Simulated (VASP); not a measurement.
# CdO (Fm-3m) in VASP: notebook

CdO is run at these levels: r2SCAN; tasks: single point.

Everything below comes from runs of VASP 6.6.1. Logs are shortened: lines on timing, memory, paths and dates and some standing lists are left out, and cuts for length are marked.

## 1. The cell of the first run

It takes space group Fm-3m (No. 225, cubic). Conventional cell: a = 4.706 Å, b = 4.706 Å, c = 4.706 Å, α = 90.00°, β = 90.00°, γ = 90.00°. Within 3.1 Å of Cd (site symmetry m-3m) lie 6 O at 2.35 Å. O (site symmetry m-3m) has 6 Cd at 2.35 Å within 3.1 Å.

## 2. Single point, r2SCAN

POSCAR reads:

```
CdO
1.0
    2.3530192704      2.3530192704      0.0000000000
   -2.3530192704      2.3530192704      0.0000000000
    0.0000000000      0.0000000000      4.7060385407
Cd O
2 2
Direct
    0.0000000000      0.0000000000      0.0000000000
    0.5000000000      0.5000000000      0.5000000000
    0.5000000000      0.5000000000      0.0000000000
    0.0000000000      0.0000000000      0.5000000000
```

INCAR.step1 reads:

```
SYSTEM = CdO
PREC     = Accurate       ! precision mode
ENCUT    = 660            ! plane-wave cutoff, eV
ISMEAR   = 0              ! smearing method
SIGMA    = 0.1            ! smearing width, eV
LREAL    = .False.        ! projectors in reciprocal space
LASPH    = .True.         ! aspherical terms in the spheres
NELM     = 120            ! most SCF steps
NBANDS   = 26             ! bands
GGA      = PE             ! functional
ALGO     = Normal         ! electronic algorithm
EDIFF    = 1E-5           ! SCF threshold, eV
LWAVE    = .True.         ! write WAVECAR
LCHARG   = .False.        ! write CHGCAR
GGA_COMPAT= .False.
```

INCAR.step2 reads:

```
SYSTEM = CdO
PREC     = Accurate       ! precision mode
ENCUT    = 660            ! plane-wave cutoff, eV
EDIFF    = 1E-6           ! SCF threshold, eV
ISMEAR   = 0              ! smearing method
SIGMA    = 0.1            ! smearing width, eV
LREAL    = .False.        ! projectors in reciprocal space
LASPH    = .True.         ! aspherical terms in the spheres
NELM     = 120            ! most SCF steps
ALGO     = Normal         ! electronic algorithm
ISIF     = 2              ! what is computed and relaxed
LWAVE    = .False.        ! write WAVECAR
LCHARG   = .False.        ! write CHGCAR
METAGGA  = R2SCAN         ! meta-GGA
LMIXTAU  = .True.       
NBANDS   = 26             ! bands
ISTART   = 1            
GGA_COMPAT= .False.
```

KPOINTS reads:

```
regular mesh
0
Gamma
  16 16 12
  0 0 0
```

Potentials or basis: VASP PAW PBE potentials, release 64 (Cd, O).

Launch:

```
cat potpaw_PBE.64/Cd/POTCAR potpaw_PBE.64/O/POTCAR > POTCAR
cp INCAR.step1 INCAR
mpirun -np 1 vasp_std > vasp.out
cp INCAR.step2 INCAR
mpirun -np 1 vasp_std > vasp.out
```

OUTCAR:

```text
SYSTEM = CdO
   PREC = Accurate
   ENCUT = 660
   EDIFF = 1E-6
   ISMEAR = 0
   LREAL = .False.
   LASPH = .True.
   NELM = 120
   ISIF = 2
   METAGGA = R2SCAN
   ISTART = 1

 ion  position               nearest neighbor table
   1  0.000  0.000  0.000-   4 2.35   4 2.35   3 2.35   3 2.35   3 2.35   3 2.35   2 3.33   2 3.33
                             2 3.33   2 3.33   2 3.33   2 3.33   2 3.33   2 3.33
   2  0.500  0.500  0.500-   3 2.35   3 2.35   4 2.35   4 2.35   4 2.35   4 2.35   1 3.33   1 3.33
                             1 3.33   1 3.33   1 3.33   1 3.33   1 3.33   1 3.33
   3  0.500  0.500  0.000-   2 2.35   2 2.35   1 2.35   1 2.35   1 2.35   1 2.35
   4  0.000  0.000  0.500-   1 2.35   1 2.35   2 2.35   2 2.35   2 2.35   2 2.35

  LATTYP: Found a simple tetragonal cell.
 ALAT       =     3.3276717647
 C/A-ratio  =     1.4142135623

  Lattice vectors:

 A1 = (   2.3530192704,   2.3530192704,   0.0000000000)
 A2 = (  -2.3530192704,   2.3530192704,   0.0000000000)
 A3 = (   0.0000000000,   0.0000000000,   4.7060385407)

Analysis of symmetry for initial positions (statically):
=====================================================================
 Subroutine PRICEL returns following result:

  LATTYP: Found a face centered cubic cell.
 ALAT       =     4.7060385407

  Lattice vectors:

 A1 = (   0.0000000000,  -2.3530192704,  -2.3530192703)
 A2 = (   2.3530192704,   0.0000000000,  -2.3530192704)
 A3 = (   2.3530192704,  -2.3530192704,   0.0000000000)

   2 primitive cells build up your supercell.

 Routine SETGRP: Setting up the symmetry group for a
 simple tetragonal supercell.

 Subroutine GETGRP returns: Found 16 space group operations
 (whereof 16 operations were pure point group operations)
 out of a pool of 16 trial point group operations.

The static configuration has the point symmetry D_4h.

Analysis of symmetry for dynamics (positions and initial velocities):
=====================================================================
 Subroutine PRICEL returns following result:

  LATTYP: Found a face centered cubic cell.
 ALAT       =     4.7060385407

  Lattice vectors:

 A1 = (   0.0000000000,  -2.3530192704,  -2.3530192703)
 A2 = (   2.3530192704,   0.0000000000,  -2.3530192704)
 A3 = (   2.3530192704,  -2.3530192704,   0.0000000000)

   2 primitive cells build up your supercell.

 Routine SETGRP: Setting up the symmetry group for a
 simple tetragonal supercell.
[... 103 lines left out ...]
   ENCUT  =  660.0 eV  48.51 Ry    6.96 a.u.   6.97  6.97  9.86*2*pi/ulx,y,z
   NELM   =    120;   NELMIN=  2; NELMDL=  0     # of ELM steps
   EDIFF  = 0.1E-05   stopping-criterion for ELM
   LREAL  =      F    real-space projection
   EDIFFG = 0.1E-04   stopping-criterion for IOM
   NSW    =      0    number of steps for IOM
   IBRION =     -1    ionic relax: 0-MD 1-quasi-New 2-CG
   NFREE  =      0    steps in history (QN), initial steepest desc. (CG)
   ISIF   =      2    stress and relaxation
   ISYM   =      2    0-nonsym 1-usesym 2-fastsym
   POTIM  = 0.5000    time-step for ionic-motion
   TEBEG  =    0.0;   TEEND  =   0.0 temperature during run
   PSTRESS=    0.0 pullay stress
   NELECT =      36.0000    total number of electrons
   NUPDOWN=      -1.0000    fix difference up-down
   EMIN   =  10.00;   EMAX   =-10.00  energy-range for DOS
   EFERMI =   0.00;   METHOD = LEGACY
   ISMEAR =     0;   SIGMA  =   0.10  broadening in eV -4-tet -1-fermi 0-gaus
   EFERMI_NEDOS =   21; number of points for ismear=-14 and -15
   IALGO  =     38    algorithm
   IMIX   =      4    mixing-type and parameters
     AMIX     =   0.40;   BMIX     =  1.00
     AMIX_MAG =   1.60;   BMIX_MAG =  1.00
  volume/ion in A,a.u.               =      13.03        87.92
  Fermi-wavevector in a.u.,A,eV,Ry     =   1.447205  2.734822 28.496090  2.094404
  Thomas-Fermi vector in A             =   2.565187
   LORBIT       =      0    0 simple, 1 ext, 2 COOP (PROOUT), +10 PAW based schemes
   METAGGA = R2SCAN    functional components
   LHFCALC =     F    Hartree Fock is set to
   AEXX    =    0.0000 exact exchange contribution
   IVDW    =     0    specifies the selected vdW correction
   LEPSILON=     F    determine dielectric tensor
   LRPA    =     F    only Hartree local field effects (RPA)
 non-spin polarized calculation
 Gauss-broadening in eV      SIGMA  =   0.10
  energy-cutoff  :      660.00
  volume of cell :       52.11
 maximum number of plane-waves:      2030
 NGX is ok and might be reduce to    28

 number of electron      36.0000020 magnetization

 Free energy of the ion-electron system (eV)
  ---------------------------------------------------
  ext. energy  EPLUGINS =         0.00000000
  ---------------------------------------------------
  free energy    TOTEN  =       -57.12579737 eV

  energy without entropy =      -57.12567317  energy(sigma->0) =      -57.12573527

 E-fermi :   1.8195     XC(G=0): -12.3011

 val. band max:        1.7387368030   @ k =   0.0000   0.0000   0.0000
 cond. band min:       2.0441340930   @ k =   0.0000   0.0000   0.0833
 fundamental gap:      0.3053972900
 Fermi energy:         1.8194985008

 k-point     1 :       0.0000    0.0000    0.0000
  band No.  band energies     occupation
      1     -16.5955      2.00000
      2     -15.9991      2.00000
      3      -5.6282      2.00000
      4      -5.1897      2.00000
      5      -5.1896      2.00000
      6      -5.1896      2.00000
[... 685 lines left out ...]
     25      15.2202      0.00000
     26      15.2202      0.00000

 [... further k-points ...]

------------------------ aborting loop because EDIFF is reached ----------------------------------------

  FORCE on cell =-STRESS in cart. coord.  units (eV):
  Direction    XX          YY          ZZ          XY          YZ          ZX
  --------------------------------------------------------------------------------------
  -------------------------------------------------------------------------------------
  Total        0.5000589      0.5000589      0.5020319      0.0000000     -0.0000000     -0.0000000
  in kB       15.3742981     15.3742981     15.4349592      0.0000000     -0.0000000     -0.0000000
  external PRESSURE =      15.3945185 kB  Pullay stress =       0.0000000 kB

 VOLUME and BASIS-vectors are now :
 -----------------------------------------------------------------------------
  energy-cutoff  :      660.00
  volume of cell :       52.11
      direct lattice vectors                 reciprocal lattice vectors
     2.353019270  2.353019270  0.000000000     0.212492947  0.212492947  0.000000000
    -2.353019270  2.353019270  0.000000000    -0.212492947  0.212492947  0.000000000
     0.000000000  0.000000000  4.706038541     0.000000000  0.000000000  0.212492947

 POSITION                                       TOTAL-FORCE (eV/Angst)
 -----------------------------------------------------------------------------------
      0.00000      0.00000      0.00000         0.000000     -0.000000      0.000000
      0.00000      2.35302      2.35302         0.000000      0.000000     -0.000000
      0.00000      2.35302      0.00000         0.000000     -0.000000      0.000000
      0.00000      0.00000      2.35302        -0.000000      0.000000      0.000000
 -----------------------------------------------------------------------------------
    total drift:                               -0.000000      0.000000      0.000000

  FREE ENERGIE OF THE ION-ELECTRON SYSTEM (eV)
  ---------------------------------------------------
  free  energy   TOTEN  =       -57.1257973743 eV

  energy  without entropy=      -57.1256731718  energy(sigma->0) =      -57.12573527
```

Wall time 42 min (1 thread of Oxide Virtual Turin-like, shared host); peak memory 0.53 GiB.

What came out:

- Free energy: -57.1258 eV
- Pressure: 1.5 GPa
- Band gap on the k mesh: 0.06 eV

Caveat: the smearing spreads over this small gap; semilocal functionals underestimate gaps, and a narrow one can read as zero; the PAW data sets were made with another functional, which shifts forces and pressure a little.

## 3. Single point, r2SCAN (equal strain along all axes, cell held: -4.0 %)

POSCAR reads:

```
CdO
1.0
    2.2588984996      2.2588984996      0.0000000000
   -2.2588984996      2.2588984996      0.0000000000
    0.0000000000      0.0000000000      4.5177969991
Cd O
2 2
Direct
    0.0000000000      0.0000000000      0.0000000000
    0.5000000000      0.5000000000      0.5000000000
    0.5000000000      0.5000000000      0.0000000000
    0.0000000000      0.0000000000      0.5000000000
```

INCAR.step1 reads:

```
PREC     = Accurate       # precision mode
ENCUT    = 660            # plane-wave cutoff, eV
ISMEAR   = 0              # smearing method
SIGMA    = 0.1            # smearing width, eV
LREAL    = False          # projectors in reciprocal space
LASPH    = True           # aspherical terms in the spheres
NELM     = 120            # most SCF steps
NBANDS   = 26             # bands
GGA      = PE             # functional
ALGO     = Normal         # electronic algorithm
EDIFF    = 1E-5           # SCF threshold, eV
LWAVE    = True           # write WAVECAR
LCHARG   = False          # write CHGCAR
GGA_COMPAT= False
```

INCAR.step2 reads:

```
PREC     = Accurate       # precision mode
ENCUT    = 660            # plane-wave cutoff, eV
EDIFF    = 1E-6           # SCF threshold, eV
ISMEAR   = 0              # smearing method
SIGMA    = 0.1            # smearing width, eV
LREAL    = False          # projectors in reciprocal space
LASPH    = True           # aspherical terms in the spheres
NELM     = 120            # most SCF steps
ALGO     = Normal         # electronic algorithm
ISIF     = 2              # what is computed and relaxed
LWAVE    = False          # write WAVECAR
LCHARG   = False          # write CHGCAR
METAGGA  = R2SCAN         # meta-GGA
LMIXTAU  = True         
NBANDS   = 26             # bands
ISTART   = 1            
GGA_COMPAT= False
```

KPOINTS reads:

```
Automatic mesh
0
Gamma
  16 16 12
```

Potentials or basis: VASP PAW PBE potentials, release 64 (Cd, O).

Launch:

```
cat potpaw_PBE.64/Cd/POTCAR potpaw_PBE.64/O/POTCAR > POTCAR
cp INCAR.step1 INCAR
mpirun -np 1 vasp_std > vasp.out
cp INCAR.step2 INCAR
mpirun -np 1 vasp_std > vasp.out
```

It took 44 min on 1 thread of Oxide Virtual Turin-like, shared host; peak memory 0.49 GiB.

It converged, with:

- Free energy: -56.6271 eV
- Pressure: 27.2 GPa
- Band gap on the k mesh: 0.33 eV

Levels at points of the mesh, in eV from the valence-band top:
| k point | band 15 | band 16 | band 17 | band 18 | band 19 | band 20 | band 21 | band 22 |
| --- | --- | --- | --- | --- | --- | --- | --- | --- |
| (0.00, 0.00, 0.00) | -3.01 | -1.89 | -1.89 | -1.89 | 0.33 | 5.10 | 9.86 | 12.26 |
| (0.50, 0.00, 0.00) | -2.60 | -2.60 | -0.13 | -0.13 | 6.28 | 6.28 | 9.99 | 9.99 |
| (0.50, 0.50, 0.00) | -3.01 | -3.01 | -3.01 | -3.01 | 5.10 | 5.10 | 9.86 | 9.86 |
| (0.00, 0.00, 0.50) | -2.16 | -2.16 | -2.16 | -2.16 | 4.56 | 4.56 | 12.40 | 12.40 |
| (0.50, 0.00, 0.50) | 0.00 | 0.00 | 0.00 | 0.00 | 5.13 | 5.13 | 8.92 | 8.92 |
| (0.50, 0.50, 0.50) | -3.62 | -3.62 | -2.09 | -2.09 | 7.46 | 7.46 | 10.15 | 10.15 |

Caveat: the cell differs from its parent crystal (equal strain along all axes, cell held: -4.0 %); the cell stands under pressure; semilocal functionals underestimate gaps, and a narrow one can read as zero; the PAW data sets were made with another functional, which shifts forces and pressure a little.

The gap in the log of VASP goes by the Fermi energy; the results here count the filled bands.